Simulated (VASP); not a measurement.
# AlIn2N3 (Cmc2_1) in VASP: a series of runs, part 2 of 3

VASP 6.6.1.

### Step 3. Single point, PBEsol

This run uses another cell than the first one, of 12.37 Å³/atom.

The input, INCAR:

```
SYSTEM = AlIn2N3
PREC = Accurate ; ENCUT = 520
EDIFF = 1E-6 ; ISMEAR = 0
SIGMA = 0.02 ; LREAL = .FALSE.
LASPH = .TRUE. ; NELM = 80
ALGO = Normal ; ISIF = 2
LWAVE = .FALSE. ; LCHARG = .TRUE.
GGA = PS ; LELF = .TRUE.
LVHAR = .TRUE. ; NBANDS = 56
```

The input, KPOINTS:

```
regular mesh
0
G
  6 6 6
  0 0 0
```

The input, POSCAR:

```
AlIn2N3
1.0
    4.9406989783     -2.8433680815      0.0000000000
    4.9406989783      2.8433680815      0.0000000000
    0.0000000000      0.0000000000      5.2816658487
Al In N
2 4 6
Direct
    0.3394288075      0.6605711925      0.9890828443
    0.6605711925      0.3394288075      0.4890828443
    0.9858340574      0.3372479520      0.9870974449
    0.6627520480      0.0141659426      0.9870974449
    0.0141659426      0.6627520480      0.4870974449
    0.3372479520      0.9858340574      0.4870974449
    0.9721805254      0.3311534515      0.3858939567
    0.6688465485      0.0278194746      0.3858939567
    0.0278194746      0.6688465485      0.8858939567
    0.3311534515      0.9721805254      0.8858939567
    0.3694064953      0.6305935047      0.3369343524
    0.6305935047      0.3694064953      0.8369343524
```

Potentials or basis: VASP PAW PBE potentials, release 64 (Al, In_d, N).

On the command line:

```
$ cat potpaw_PBE.64/Al/POTCAR potpaw_PBE.64/In_d/POTCAR potpaw_PBE.64/N/POTCAR > POTCAR
$ mpirun -np 1 vasp_std > vasp.out
```

OUTCAR:

```text
SYSTEM = AlIn2N3
   PREC = Accurate
   ENCUT = 520
   EDIFF = 1E-6
   ISMEAR = 0
   LREAL = .FALSE.
   LASPH = .TRUE.
   NELM = 80
   ISIF = 2
   GGA = PS

 ion  position               nearest neighbor table
   1  0.339  0.661  0.989-   9 1.84  10 1.84  12 1.84  11 1.85   3 3.19   4 3.19   2 3.21   2 3.21
                             5 3.21   6 3.21   6 3.23   5 3.23   3 3.34   4 3.34   4 3.35   3 3.35
   2  0.661  0.339  0.489-   7 1.84   8 1.84  11 1.84  12 1.85   6 3.19   5 3.19   1 3.21   1 3.21
                             3 3.21   4 3.21   4 3.23   3 3.23   5 3.34   6 3.34   6 3.35   5 3.35
   3  0.986  0.337  0.987-   9 2.09  10 2.09  12 2.10   7 2.11   1 3.19   4 3.19   2 3.21   2 3.23
                             5 3.28   5 3.28   6 3.31   6 3.31   1 3.34   4 3.34   4 3.34   1 3.35
   4  0.663  0.014  0.987-  10 2.09   9 2.09  12 2.10   8 2.11   1 3.19   3 3.19   2 3.21   2 3.23
                             6 3.28   6 3.28   5 3.31   5 3.31   1 3.34   3 3.34   3 3.34   1 3.35
   5  0.014  0.663  0.487-   7 2.09   8 2.09  11 2.10   9 2.11   2 3.19   6 3.19   1 3.21   1 3.23
                             3 3.28   3 3.28   4 3.31   4 3.31   2 3.34   6 3.34   6 3.34   2 3.35
   6  0.337  0.986  0.487-   8 2.09   7 2.09  11 2.10  10 2.11   2 3.19   5 3.19   1 3.21   1 3.23
                             4 3.28   4 3.28   3 3.31   3 3.31   2 3.34   5 3.34   5 3.34   2 3.35
   7  0.972  0.331  0.386-   2 1.84   5 2.09   6 2.09   3 2.11
   8  0.669  0.028  0.386-   2 1.84   6 2.09   5 2.09   4 2.11
   9  0.028  0.669  0.886-   1 1.84   3 2.09   4 2.09   5 2.11
  10  0.331  0.972  0.886-   1 1.84   4 2.09   3 2.09   6 2.11
  11  0.369  0.631  0.337-   2 1.84   1 1.85   5 2.10   6 2.10
  12  0.631  0.369  0.837-   1 1.84   2 1.85   3 2.10   4 2.10

  LATTYP: Found a base centered orthorhombic cell.
 ALAT       =     5.6867361630
 B/A-ratio  =     1.7376220161
 C/A-ratio  =     0.9287692795

  Lattice vectors:

 A1 = (  -4.9406989783,  -2.8433680815,   0.0000000000)
 A2 = (   4.9406989783,  -2.8433680815,   0.0000000000)
 A3 = (   0.0000000000,   0.0000000000,   5.2816658487)

Analysis of symmetry for initial positions (statically):
=====================================================================
 Subroutine PRICEL returns:
 Original cell was already a primitive cell.

[... 174 lines left out ...]
 non-spin polarized calculation
 Gauss-broadening in eV      SIGMA  =   0.02
  energy-cutoff  :      520.00
  volume of cell :      148.40
 maximum number of plane-waves:      4047
   NGX = 21   NGY = 21   NGZ = 19

 number of electron      88.0000020 magnetization

 Free energy of the ion-electron system (eV)
  ---------------------------------------------------
  ext. energy  EPLUGINS =         0.00000000
  ---------------------------------------------------
  free energy    TOTEN  =       -76.76890733 eV

  energy without entropy =      -76.76890733  energy(sigma->0) =      -76.76890733

 E-fermi :   7.5885     XC(G=0): -11.5646

 val. band max:        7.4617562988   @ k =   0.0000   0.0000   0.0000
 cond. band min:       8.7853225168   @ k =   0.0000   0.0000   0.0000
 fundamental gap:      1.3235662180
 Fermi energy:         7.5884638358

 k-point     1 :       0.0000    0.0000    0.0000
  band No.  band energies     occupation
      1      -7.8801      2.00000
      2      -7.5343      2.00000
      3      -7.3023      2.00000
      4      -7.2933      2.00000
      5      -7.1109      2.00000
      6      -6.9163      2.00000
[... 1405 lines left out ...]
     55      16.2188      0.00000
     56      16.5505      0.00000

 [... further k-points ...]
[... 5 lines left out ...]
  --------------------------------------------------------------------------------------
  -------------------------------------------------------------------------------------
  Total       16.5686230     16.3921731     15.8768176      0.0000000      0.0000000      0.0000000
  in kB      178.8852795    176.9802146    171.4161122      0.0000000      0.0000000      0.0000000
  external PRESSURE =     175.7605354 kB  Pullay stress =       0.0000000 kB

 VOLUME and BASIS-vectors are now :
 -----------------------------------------------------------------------------
  energy-cutoff  :      520.00
  volume of cell :      148.40
      direct lattice vectors                 reciprocal lattice vectors
     4.940698978 -2.843368081  0.000000000     0.101200256 -0.175847792  0.000000000
     4.940698978  2.843368081  0.000000000     0.101200256  0.175847792  0.000000000
     0.000000000  0.000000000  5.281665849     0.000000000  0.000000000  0.189334204

 POSITION                                       TOTAL-FORCE (eV/Angst)
 -----------------------------------------------------------------------------------
      4.94070      0.91313      5.22401         0.000000      0.001469      0.002868
      4.94070     -0.91313      2.58317         0.000000     -0.001469      0.002868
      6.53695     -1.84417      5.21352         0.002902     -0.000068     -0.002050
      3.34445     -1.84417      5.21352        -0.002902     -0.000068     -0.002050
      3.34445      1.84417      2.57269        -0.002902      0.000068     -0.002050
      6.53695      1.84417      2.57269         0.002902      0.000068     -0.002050
      6.43938     -1.82268      2.03816        -0.012163      0.006877      0.006868
      3.44202     -1.82268      2.03816         0.012163      0.006877      0.006868
      3.44202      1.82268      4.67900         0.012163     -0.006877      0.006868
      6.43938      1.82268      4.67900        -0.012163     -0.006877      0.006868
      4.94070      0.74265      1.77957         0.000000     -0.011948     -0.012505
      4.94070     -0.74265      4.42041         0.000000      0.011948     -0.012505
 -----------------------------------------------------------------------------------
    total drift:                                0.000000      0.000000     -0.001242

  FREE ENERGIE OF THE ION-ELECTRON SYSTEM (eV)
  ---------------------------------------------------
  free  energy   TOTEN  =       -76.7689073342 eV

  energy  without entropy=      -76.7689073342  energy(sigma->0) =      -76.76890733
```

OSZICAR:

```text
N       E                     dE             d eps       ncg     rms          rms(c)
DAV:   1     0.110356129530E+04    0.11036E+04   -0.39955E+04  5904   0.211E+03
DAV:   2     0.139411235120E+03   -0.96415E+03   -0.91862E+03  5920   0.582E+02
DAV:   3    -0.726071116360E+02   -0.21202E+03   -0.20512E+03  6744   0.244E+02
DAV:   4    -0.912802714604E+02   -0.18673E+02   -0.18531E+02  8032   0.764E+01
DAV:   5    -0.916091731430E+02   -0.32890E+00   -0.32849E+00  7776   0.117E+01    0.261E+01
DAV:   6    -0.764621625981E+02    0.15147E+02   -0.47550E+01  9520   0.723E+01    0.216E+01
DAV:   7    -0.769640245948E+02   -0.50186E+00   -0.82289E+00  6736   0.137E+01    0.575E+00
DAV:   8    -0.768283558001E+02    0.13567E+00   -0.57200E-01  9064   0.646E+00    0.411E+00
DAV:   9    -0.767703236581E+02    0.58032E-01   -0.12077E-01  9232   0.402E+00    0.680E-01
DAV:  10    -0.767686432833E+02    0.16804E-02   -0.19869E-02  9168   0.140E+00    0.584E-01
DAV:  11    -0.767687621090E+02   -0.11883E-03   -0.43181E-03  9152   0.398E-01    0.346E-01
DAV:  12    -0.767688902419E+02   -0.12813E-03   -0.55043E-04  9048   0.162E-01    0.155E-01
DAV:  13    -0.767689081572E+02   -0.17915E-04   -0.20396E-04  8744   0.167E-01    0.660E-02
DAV:  14    -0.767689072943E+02    0.86288E-06   -0.38887E-05  8352   0.419E-02    0.421E-02
DAV:  15    -0.767689073342E+02   -0.39870E-07   -0.66756E-06  6816   0.126E-02
   1 F= -.76768907E+02 E0= -.76768907E+02  d E =-.193519E-21
```

Run time: 13 min. Hardware: 1 thread of AMD EPYC (Zen 3), shared host; peak memory 0.44 GiB.

What came out:

- Free energy: -76.7689 eV
- Pressure: 17.6 GPa
- Largest force: 0.017 eV/Å
- Band gap on the k mesh: 1.32 eV

Forces in eV/Å, atoms in the order of the input:
```
Al   0.000  0.001  0.003
Al   0.000 -0.001  0.003
In   0.003  0.000 -0.002
In  -0.003  0.000 -0.002
In  -0.003  0.000 -0.002
In   0.003  0.000 -0.002
N   -0.012  0.007  0.007
N    0.012  0.007  0.007
N    0.012 -0.007  0.007
N   -0.012 -0.007  0.007
N    0.000 -0.012 -0.013
N    0.000  0.012 -0.013
```

Levels at points of the mesh, in eV from the valence-band top:
```tsv
k point	band 42	band 43	band 44	band 45	band 46	band 47
(0.00, 0.00, 0.00)	-0.10	-0.03	0.00	1.32	4.03	4.96
(0.50, 0.00, 0.00)	-0.75	-0.74	-0.50	4.02	4.09	5.19
(0.50, 0.50, 0.00)	-0.86	-0.61	-0.46	4.01	4.16	4.81
(0.00, 0.00, 0.50)	-0.38	-0.28	-0.28	3.65	3.65	6.32
(0.50, 0.00, 0.50)	-1.13	-1.07	-1.07	4.28	4.28	4.79
(0.50, 0.50, 0.50)	-1.17	-0.86	-0.86	4.25	4.25	4.98
```

Caveat: the cell stands under pressure; the PAW data sets were made with another functional, which shifts forces and pressure a little; spin-orbit coupling is left out, which moves the levels of the heavy elements.

### Step 4. Single point, PBEsol (14.36 Å³/atom)

This run uses another cell than the first one, of 14.36 Å³/atom.

The input, INCAR:

```
PREC = Accurate ; ENCUT = 520
EDIFF = 1E-6 ; ISMEAR = 0
SIGMA = 0.02 ; LREAL = False
LASPH = True ; NELM = 80
ALGO = Normal ; ISIF = 2
LWAVE = False ; LCHARG = True
GGA = PS ; LELF = True
LVHAR = True ; NBANDS = 56
```

The input, KPOINTS:

```
regular mesh
0
Gamma
  6 6 6
```

The input, POSCAR:

```
AlIn2N3
1.0
    5.1886054839     -2.9879121722      0.0000000000
    5.1886054839      2.9879121722      0.0000000000
    0.0000000000      0.0000000000      5.5585892665
Al In N
2 4 6
Direct
    0.3411722870      0.6588277130      0.9892611511
    0.6588277130      0.3411722870      0.4892611511
    0.9895348605      0.3348323469      0.9877823527
    0.6651676531      0.0104651395      0.9877823527
    0.0104651395      0.6651676531      0.4877823527
    0.3348323469      0.9895348605      0.4877823527
    0.9699361818      0.3332951060      0.3841614039
    0.6667048940      0.0300638182      0.3841614039
    0.0300638182      0.6667048940      0.8841614039
    0.3332951060      0.9699361818      0.8841614039
    0.3664079581      0.6335920419      0.3388513359
    0.6335920419      0.3664079581      0.8388513359
```

Potentials or basis: VASP PAW PBE potentials, release 64 (Al, In_d, N).

On the command line:

```
$ cat potpaw_PBE.64/Al/POTCAR potpaw_PBE.64/In_d/POTCAR potpaw_PBE.64/N/POTCAR > POTCAR
$ mpirun -np 1 vasp_std > vasp.out
```

OUTCAR:

```text
PREC = Accurate
   ENCUT = 520
   EDIFF = 1E-6
   ISMEAR = 0
   LREAL = False
   LASPH = True
   NELM = 80
   ISIF = 2
   GGA = PS

 ion  position               nearest neighbor table
   1  0.341  0.659  0.989-   9 1.93  10 1.93  12 1.94  11 1.95   3 3.36   4 3.36   6 3.39   5 3.39
                             6 3.41   5 3.41   3 3.50   4 3.50   3 3.51   4 3.51
   2  0.659  0.341  0.489-   7 1.93   8 1.93  11 1.94  12 1.95   6 3.36   5 3.36   4 3.39   3 3.39
                             4 3.41   3 3.41   5 3.50   6 3.50   5 3.51   6 3.51
[... 1660 lines left out ...]
  energy-cutoff  :      520.00
  volume of cell :      172.35
      direct lattice vectors                 reciprocal lattice vectors
     5.188605484 -2.987912172  0.000000000     0.096365006 -0.167340929  0.000000000
     5.188605484  2.987912172  0.000000000     0.096365006  0.167340929  0.000000000
     0.000000000  0.000000000  5.558589267     0.000000000  0.000000000  0.179901761

 POSITION                                       TOTAL-FORCE (eV/Angst)
 -----------------------------------------------------------------------------------
      5.18861      0.94913      5.49890         0.000000      0.001924     -0.007065
      5.18861     -0.94913      2.71960         0.000000     -0.001924     -0.007065
      6.87162     -1.95619      5.49068         0.000533      0.001161     -0.002670
      3.50559     -1.95619      5.49068        -0.000533      0.001161     -0.002670
      3.50559      1.95619      2.71138        -0.000533     -0.001161     -0.002670
      6.87162      1.95619      2.71138         0.000533     -0.001161     -0.002670
      6.76195     -1.90223      2.13540        -0.020833      0.012296      0.010262
      3.61526     -1.90223      2.13540         0.020833      0.012296      0.010262
      3.61526      1.90223      4.91469         0.020833     -0.012296      0.010262
      6.76195      1.90223      4.91469        -0.020833     -0.012296      0.010262
      5.18861      0.79832      1.88354         0.000000     -0.020157     -0.008118
      5.18861     -0.79832      4.66283         0.000000      0.020157     -0.008118
 -----------------------------------------------------------------------------------
    total drift:                                0.000000     -0.000000     -0.000794

  FREE ENERGIE OF THE ION-ELECTRON SYSTEM (eV)
  ---------------------------------------------------
  free  energy   TOTEN  =       -77.2611437390 eV

  energy  without entropy=      -77.2611437390  energy(sigma->0) =      -77.26114374
```

OSZICAR:

```text
N       E                     dE             d eps       ncg     rms          rms(c)
DAV:   1     0.105431958972E+04    0.10543E+04   -0.39680E+04  5880   0.199E+03
DAV:   2     0.128585389837E+03   -0.92573E+03   -0.88355E+03  5992   0.553E+02
DAV:   3    -0.718365099483E+02   -0.20042E+03   -0.19356E+03  6888   0.232E+02
DAV:   4    -0.897661308021E+02   -0.17930E+02   -0.17776E+02  8040   0.718E+01
DAV:   5    -0.901031293535E+02   -0.33700E+00   -0.33642E+00  7608   0.112E+01    0.221E+01
DAV:   6    -0.771108435308E+02    0.12992E+02   -0.48898E+01  9160   0.604E+01    0.190E+01
DAV:   7    -0.774415758612E+02   -0.33073E+00   -0.62477E+00  6680   0.122E+01    0.535E+00
DAV:   8    -0.773173727397E+02    0.12420E+00   -0.56796E-01  9184   0.478E+00    0.391E+00
DAV:   9    -0.772660069264E+02    0.51366E-01   -0.11505E-01  9536   0.403E+00    0.758E-01
DAV:  10    -0.772604800100E+02    0.55269E-02   -0.24891E-02  8768   0.169E+00    0.339E-01
DAV:  11    -0.772609074866E+02   -0.42748E-03   -0.65122E-03  8640   0.430E-01    0.261E-01
DAV:  12    -0.772611204397E+02   -0.21295E-03   -0.61685E-04  8560   0.126E-01    0.107E-01
DAV:  13    -0.772611415522E+02   -0.21113E-04   -0.13172E-04  8472   0.871E-02    0.384E-02
DAV:  14    -0.772611444839E+02   -0.29317E-05   -0.38848E-05  6384   0.280E-02    0.269E-02
DAV:  15    -0.772611437390E+02    0.74488E-06   -0.75501E-06  6592   0.182E-02
   1 F= -.77261144E+02 E0= -.77261144E+02  d E =-.196880E-20
```

Wall time 9.3 min (1 thread of Intel Xeon 8481C, shared host); peak memory 0.55 GiB.

Results:

```
Free energy            : -77.2611 eV
Pressure               : -7.9 GPa
Largest force          : 0.026 eV/Å
Band gap on the k mesh : 0.71 eV
```

Forces in eV/Å, atoms in the order of the input:
```
Al   0.000  0.002 -0.007
Al   0.000 -0.002 -0.007
In   0.001  0.001 -0.003
In  -0.001  0.001 -0.003
In  -0.001 -0.001 -0.003
In   0.001 -0.001 -0.003
N   -0.021  0.012  0.010
N    0.021  0.012  0.010
N    0.021 -0.012  0.010
N   -0.021 -0.012  0.010
N    0.000 -0.020 -0.008
N    0.000  0.020 -0.008
```

Caveat: the cell stands under tension; semilocal functionals underestimate gaps, and a narrow one can read as zero; the PAW data sets were made with another functional, which shifts forces and pressure a little; spin-orbit coupling is left out, which moves the levels of the heavy elements.

[end of part 2 of 3]
